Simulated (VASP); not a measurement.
Runs of VASP 6.6.1 on BiPt3. The structure is that of space group Pm-3m (No. 221), or close to it. The cells are those of the table. 

```tsv
cell	gap on the mesh (eV)	pressure (GPa)
a = 4.186 Å, 4 atoms	none	-1.1
a = 4.130 Å, 4 atoms	none	5.8
a = 4.158 Å, 4 atoms	none	2.0
a = 4.242 Å, 4 atoms	none	(a)
```

Alike in all rows: task single point; level PBE; potentials or basis VASP PAW PBE potentials, release 64 (Bi_d, Pt); no spin polarisation; k mesh 7 × 7 × 7; cutoff (eV) 520; smearing fermi-dirac 0.05 eV.

Estimate the missing entries.

(a) -6.8.

Caveats: spin-orbit coupling is left out, which moves the levels of the heavy elements.

A k mesh can miss the band edges, and the runs leave out spin-orbit coupling on Bi, Pt.

A gap of «none» marks levels without a gap at the run's occupations.

Time and hardware: 4 timed runs behind this (PBE single point; inputs of 4 atoms) needed 14 s to 1.8 min of wall time each, on one MPI rank of Intel Xeon 6975P-C (Granite Rapids). The hosts were shared with other jobs.
